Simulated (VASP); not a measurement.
# InSbTe3 (P3m1) in VASP: single point with PBE

Aim: the single point of InSbTe3 with PBE.

Everything below comes from runs of VASP 6.6.1. Logs are shortened: lines on timing, memory, paths and dates and some standing lists are left out, and cuts for length are marked.

### Step 1. The cell of the first run

Symmetry: P3m1, No. 156, trigonal system. Conventional cell: a = 4.325 Å, b = 4.325 Å, c = 10.533 Å, α = 90.00°, β = 90.00°, γ = 120.00°. Within 3.8 Å of In (site symmetry 3m) lie 6 Te at 2.91 to 3.18 Å. Sb (site symmetry 3m) has 6 Te at 3.01 to 3.20 Å within 4.0 Å. Within 4.5 Å of Te (site symmetry 3m) lie 3 In at 3.18 Å and 3 Sb at 3.20 Å and 12 Te at 4.27 to 4.45 Å. Te (site symmetry 3m) has 3 In at 2.91 Å within 3.8 Å. Te (site symmetry 3m) has 3 Sb at 3.01 Å within 4.0 Å.

### Step 2. Single point, PBE

The input, POSCAR:

```
InSbTe3
1.0
    4.3254434642      0.0000000000      0.0000000000
   -2.1627217321      3.7459439226      0.0000000000
    0.0000000000      0.0000000000     10.5334405124
In Sb Te
1 1 3
Direct
    0.6666666667      0.3333333333      0.1911385612
    0.3333333333      0.6666666667      0.8154086711
    0.0000000000      0.0000000000      0.0047510533
    0.3333333333      0.6666666667      0.3335965745
    0.6666666667      0.3333333333      0.6551051399
```

The input, INCAR.step1:

```
SYSTEM = InSbTe3
PREC = Accurate
ENCUT = 520
EDIFF = 1E-6
ISMEAR = 0
SIGMA = 0.1
LREAL = .FALSE.
LASPH = .TRUE.
NELM = 100
ALGO = Normal
ISIF = 2
LWAVE = .FALSE.
LCHARG = .TRUE.
GGA = PE
NBANDS = 26
```

The input, KPOINTS.step1:

```
Automatic mesh
0
G
  12 12 4
  0 0 0
```

The input, INCAR.step2:

```
SYSTEM = InSbTe3
PREC = Accurate
ENCUT = 520
EDIFF = 1E-6
ISMEAR = -5
SIGMA = 0.1
LREAL = .FALSE.
LASPH = .TRUE.
NELM = 100
ALGO = Normal
ISIF = 2
LWAVE = .FALSE.
LCHARG = .FALSE.
GGA = PE
LORBIT = 11
NBANDS = 26
NEDOS = 2001
ICHARG = 11
```

The input, KPOINTS.step2:

```
Automatic mesh
0
G
  18 18 6
  0 0 0
```

Potentials or basis: VASP PAW PBE potentials, release 64 (In_d, Sb, Te).

The run is started by

```bash
> cat potpaw_PBE.64/In_d/POTCAR potpaw_PBE.64/Sb/POTCAR potpaw_PBE.64/Te/POTCAR > POTCAR
> cp INCAR.step1 INCAR
> cp KPOINTS.step1 KPOINTS
> mpirun -np 1 vasp_std > vasp.out
> cp INCAR.step2 INCAR
> cp KPOINTS.step2 KPOINTS
> mpirun -np 1 vasp_std > vasp.out
```

OUTCAR:

```text
SYSTEM = InSbTe3
   PREC = Accurate
   ENCUT = 520
   EDIFF = 1E-6
   ISMEAR = -5
   LREAL = .FALSE.
   LASPH = .TRUE.
   NELM = 100
   ISIF = 2
   GGA = PE
   LORBIT = 11
   ICHARG = 11

 ion  position               nearest neighbor table
   1  0.667  0.333  0.191-   4 2.91   4 2.91   4 2.91   3 3.18   3 3.18   3 3.18
   2  0.333  0.667  0.815-   5 3.01   5 3.01   5 3.01   3 3.20   3 3.20   3 3.20
   3  0.000  0.000  0.005-   1 3.18   1 3.18   1 3.18   2 3.20   2 3.20   2 3.20
   4  0.333  0.667  0.334-   1 2.91   1 2.91   1 2.91
   5  0.667  0.333  0.655-   2 3.01   2 3.01   2 3.01

  LATTYP: Found a hexagonal cell.
 ALAT       =     4.3254434642
 C/A-ratio  =     2.4352278788

  Lattice vectors:

 A1 = (   4.3254434642,   0.0000000000,   0.0000000000)
 A2 = (  -2.1627217321,   3.7459439226,   0.0000000000)
 A3 = (   0.0000000000,   0.0000000000,  10.5334405124)

Analysis of symmetry for initial positions (statically):
=====================================================================
 Subroutine PRICEL returns:
 Original cell was already a primitive cell.

 Routine SETGRP: Setting up the symmetry group for a
 hexagonal supercell.

 Subroutine GETGRP returns: Found  6 space group operations
 (whereof  6 operations were pure point group operations)
 out of a pool of 24 trial point group operations.

The static configuration has the point symmetry C_3v.

Analysis of symmetry for dynamics (positions and initial velocities):
=====================================================================
 Subroutine PRICEL returns:
 Original cell was already a primitive cell.

 Routine SETGRP: Setting up the symmetry group for a
 hexagonal supercell.

 Subroutine GETGRP returns: Found  6 space group operations
 (whereof  6 operations were pure point group operations)
 out of a pool of 24 trial point group operations.

The dynamic configuration has the point symmetry C_3v.

 Subroutine INISYM returns: Found  6 space group operations
 (whereof  6 operations are pure point group operations),
 and found     1 'primitive' translations

----------------------------------------------------------------------------------------

                                     Primitive cell

  volume of cell :     170.6720

  direct lattice vectors                    reciprocal lattice vectors
     4.325443464  0.000000000  0.000000000     0.231190168  0.133477706  0.000000000
    -2.162721732  3.745943923  0.000000000     0.000000000  0.266955411  0.000000000
     0.000000000  0.000000000 10.533440512     0.000000000  0.000000000  0.094935743

  length of vectors
     4.325443464  4.325443464 10.533440512     0.266955411  0.266955411  0.094935743

  position of ions in fractional coordinates (direct lattice)
     0.666666667  0.333333333  0.191138561
     0.333333333  0.666666667  0.815408671
     0.000000000  0.000000000  0.004751053
     0.333333333  0.666666667  0.333596574
     0.666666667  0.333333333  0.655105140

  ion indices of the primitive-cell ions
   primitive index   ion index
                 1           1
                 2           2
                 3           3
                 4           4
                 5           5

----------------------------------------------------------------------------------------

 KPOINTS: Automatic mesh

Automatic generation of k-mesh.
 Grid dimensions read from file:
 generate k-points for:   18   18    6

 Generating k-lattice:

  Cartesian coordinates                     Fractional coordinates (reciprocal lattice)
     0.012843898  0.007415428  0.000000000     0.055555556  0.000000000  0.000000000
     0.000000000  0.014830856  0.000000000     0.000000000  0.055555556  0.000000000
     0.000000000  0.000000000  0.015822624     0.000000000  0.000000000  0.166666667

  Length of vectors
     0.014830856  0.014830856  0.015822624

  Shift w.r.t. Gamma in fractional coordinates (k-lattice)
     0.000000000  0.000000000  0.000000000

 TETIRR: Found   2825 inequivalent tetrahedra from    11664

 Subroutine IBZKPT returns following result:
 ===========================================

 Found    202 irreducible k-points:

 Following reciprocal coordinates:
            Coordinates               Weight
  0.000000  0.000000  0.000000      1.000000
  0.055556  0.000000  0.000000      6.000000
  0.111111  0.000000  0.000000      6.000000
  0.166667  0.000000  0.000000      6.000000
  0.222222  0.000000  0.000000      6.000000
  0.277778 -0.000000  0.000000      6.000000
[... 16 lines left out ...]
  0.333333  0.111111  0.000000     12.000000
  0.388889  0.111111  0.000000     12.000000
 [... further k-points ...]
   k-points           NKPTS =    202   k-points in BZ     NKDIM =    202   number of bands    NBANDS=     26
   number of dos      NEDOS =   2001   number of ions     NIONS =      5
   total plane-waves  NPLWV =  81920
   dimension x,y,z NGX =    32 NGY =   32 NGZ =   80
   dimension x,y,z NGXF=    64 NGYF=   64 NGZF=  160
   ions per type =               1   1   3
   NGX,Y,Z   is equivalent  to a cutoff of  12.30, 12.30, 12.63 a.u.
   NGXF,Y,Z  is equivalent  to a cutoff of  24.60, 24.60, 25.25 a.u.
 SYSTEM =  InSbTe3
   PREC   = accura    normal or accurate (medium, high low for compatibility)
   ISTART =      0    job   : 0-new  1-cont  2-samecut
   ICHARG =     11    charge: 1-file 2-atom 10-const
   ISPIN  =      1    spin polarized calculation?
   LNONCOLLINEAR =      F non collinear calculations
   LSORBIT =      F    spin-orbit coupling
   LASPH  =      T    aspherical Exc in radial PAW
   ENCUT  =  520.0 eV  38.22 Ry    6.18 a.u.   8.04  8.04 19.59*2*pi/ulx,y,z
   NELM   =    100;   NELMIN=  2; NELMDL=  0     # of ELM steps
   EDIFF  = 0.1E-05   stopping-criterion for ELM
   LREAL  =      F    real-space projection
   EDIFFG = 0.1E-04   stopping-criterion for IOM
   NSW    =      0    number of steps for IOM
   IBRION =     -1    ionic relax: 0-MD 1-quasi-New 2-CG
   NFREE  =      0    steps in history (QN), initial steepest desc. (CG)
   ISIF   =      2    stress and relaxation
   ISYM   =      2    0-nonsym 1-usesym 2-fastsym
   POTIM  = 0.5000    time-step for ionic-motion
   TEBEG  =    0.0;   TEEND  =   0.0 temperature during run
   PSTRESS=    0.0 pullay stress
   NELECT =      36.0000    total number of electrons
   NUPDOWN=      -1.0000    fix difference up-down
   EMIN   =  10.00;   EMAX   =-10.00  energy-range for DOS
   EFERMI =   0.00;   METHOD = LEGACY
   ISMEAR =    -5;   SIGMA  =   0.10  broadening in eV -4-tet -1-fermi 0-gaus
   EFERMI_NEDOS =   21; number of points for ismear=-14 and -15
   IALGO  =     38    algorithm
   IMIX   =      4    mixing-type and parameters
     AMIX     =   0.40;   BMIX     =  1.00
     AMIX_MAG =   1.60;   BMIX_MAG =  1.00
  volume/ion in A,a.u.               =      34.13       230.35
  Fermi-wavevector in a.u.,A,eV,Ry     =   0.974514  1.841565 12.921159  0.949678
  Thomas-Fermi vector in A             =   2.104980
   LORBIT       =     11    0 simple, 1 ext, 2 COOP (PROOUT), +10 PAW based schemes
   GGA     = PE    functional components
   LHFCALC =     F    Hartree Fock is set to
   AEXX    =    0.0000 exact exchange contribution
   IVDW    =     0    specifies the selected vdW correction
   LEPSILON=     F    determine dielectric tensor
   LRPA    =     F    only Hartree local field effects (RPA)
 non-spin polarized calculation
 Fermi weights with tetrahedron method with Bloechl corrections
  energy-cutoff  :      520.00
  volume of cell :      170.67
 maximum number of plane-waves:      4626

 number of electron      35.9999994 magnetization

 Free energy of the ion-electron system (eV)
  ---------------------------------------------------
  ext. energy  EPLUGINS =         0.00000000
  ---------------------------------------------------
  free energy    TOTEN  =       -17.08065528 eV

  energy without entropy =      -17.08065528  energy(sigma->0) =      -17.08065528

 E-fermi :   5.2613     XC(G=0):  -8.9225

 val. band max:        5.2828930633   @ k =   0.0556   0.0556   0.5000
 cond. band min:       5.2007017974   @ k =   0.5000  -0.0000   0.5000
 fundamental gap:     -0.0821912659
 Fermi energy:         5.2612564224

 k-point     1 :       0.0000    0.0000    0.0000
  band No.  band energies     occupation
      1      -9.2734      2.00000
      2      -9.2734      2.00000
      3      -9.2362      2.00000
      4      -9.2068      2.00000
      5      -9.2068      2.00000
      6      -7.2489      2.00000
[... 18 lines left out ...]
     25       9.2124      0.00000
     26      10.8428      0.00000

 k-point     2 :       0.0556    0.0000    0.0000
  band No.  band energies     occupation
      1      -9.2769      2.00000
      2      -9.2728      2.00000
      3      -9.2351      2.00000
      4      -9.2072      2.00000
      5      -9.2063      2.00000
      6      -7.2226      2.00000
[... 18 lines left out ...]
     25       9.2815      0.00000
     26      10.8595      0.00000

 k-point     3 :       0.1111    0.0000    0.0000
  band No.  band energies     occupation
      1      -9.2866      2.00000
      2      -9.2715      2.00000
      3      -9.2322      2.00000
      4      -9.2082      2.00000
      5      -9.2049      2.00000
      6      -7.1441      2.00000
[... 572 lines left out ...]
 k-point    23 :       0.3333    0.1111    0.0000
  band No.  band energies     occupation
      1      -9.3603      2.00000
      2      -9.2719      2.00000
      3      -9.2217      2.00000
      4      -9.2041      2.00000
      5      -9.1874      2.00000
      6      -6.0360      2.00000
[... 18 lines left out ...]
     25      10.3183      0.00000
     26      11.0576      0.00000

 k-point    24 :       0.3889    0.1111    0.0000
  band No.  band energies     occupation
      1      -9.3673      2.00000
      2      -9.2723      2.00000
      3      -9.2224      2.00000
      4      -9.2015      2.00000
      5      -9.1857      2.00000
      6      -5.7873      2.00000
[... 18 lines left out ...]
     25      10.3122      0.00000
     26      11.1549      0.00000

 [... further k-points ...]

------------------------ aborting loop because EDIFF is reached ----------------------------------------

  FORCE on cell =-STRESS in cart. coord.  units (eV):
  Direction    XX          YY          ZZ          XY          YZ          ZX
  --------------------------------------------------------------------------------------
  -------------------------------------------------------------------------------------
  Total       -0.0145624     -0.0145624     -0.0759773      0.0000000      0.0000000     -0.0000000
  in kB       -0.1367045     -0.1367045     -0.7132340      0.0000000      0.0000000     -0.0000000
  external PRESSURE =      -0.3288810 kB  Pullay stress =       0.0000000 kB

 VOLUME and BASIS-vectors are now :
 -----------------------------------------------------------------------------
  energy-cutoff  :      520.00
  volume of cell :      170.67
      direct lattice vectors                 reciprocal lattice vectors
     4.325443464  0.000000000  0.000000000     0.231190168  0.133477706  0.000000000
    -2.162721732  3.745943923  0.000000000     0.000000000  0.266955411  0.000000000
     0.000000000  0.000000000 10.533440512     0.000000000  0.000000000  0.094935743

 POSITION                                       TOTAL-FORCE (eV/Angst)
 -----------------------------------------------------------------------------------
      2.16272      1.24865      2.01335        -0.000000     -0.000000     -0.004281
     -0.00000      2.49730      8.58906         0.000000      0.000000      0.023549
      0.00000      0.00000      0.05004         0.000000      0.000000     -0.015078
     -0.00000      2.49730      3.51392         0.000000      0.000000     -0.002576
      2.16272      1.24865      6.90051         0.000000      0.000000     -0.001614
 -----------------------------------------------------------------------------------
    total drift:                               -0.004593      0.002652     -0.001318

  FREE ENERGIE OF THE ION-ELECTRON SYSTEM (eV)
  ---------------------------------------------------
  free  energy   TOTEN  =       -17.0806552802 eV

  energy  without entropy=      -17.0806552802  energy(sigma->0) =      -17.08065528

 total charge

# of ion       s       p       d       tot
------------------------------------------
    1        0.826   0.555   9.888  11.270
    2        1.291   0.954   0.048   2.293
    3        1.387   1.954   0.025   3.366
    4        1.388   1.968   0.019   3.375
    5        1.404   1.900   0.023   3.327
--------------------------------------------------
tot          6.296   7.331  10.004  23.632
```

Wall time 6.4 min (1 thread of AMD EPYC 9R45 (Zen 5), shared host); peak memory 0.91 GiB.

Results:

* Valence electrons inside the program's atomic spheres: In 11.27; Sb 2.29; Te 3.37, 3.38, 3.33

Levels at points of the mesh, in eV from the Fermi level:
| k point | band 15 | band 16 | band 17 | band 18 | band 19 | band 20 | band 21 | band 22 |
| --- | --- | --- | --- | --- | --- | --- | --- | --- |
| (0.00, 0.00, 0.00) | -0.91 | -0.91 | -0.51 | -0.51 | 0.94 | 1.34 | 1.34 | 1.62 |
| (0.50, 0.00, 0.00) | -1.84 | -1.83 | -1.44 | -0.96 | 0.48 | 1.73 | 2.35 | 2.90 |
| (0.00, 0.00, 0.50) | -0.87 | -0.55 | -0.55 | -0.20 | 0.48 | 1.34 | 1.34 | 1.81 |
| (0.50, 0.00, 0.50) | -1.99 | -1.41 | -0.74 | -0.65 | -0.06 | 1.67 | 2.10 | 2.61 |

Caveat: spin-orbit coupling is left out, which moves the levels of the heavy elements; this functional lacks dispersion, which binds layers or chains, so the pressure and a relaxed spacing across them are unreliable.
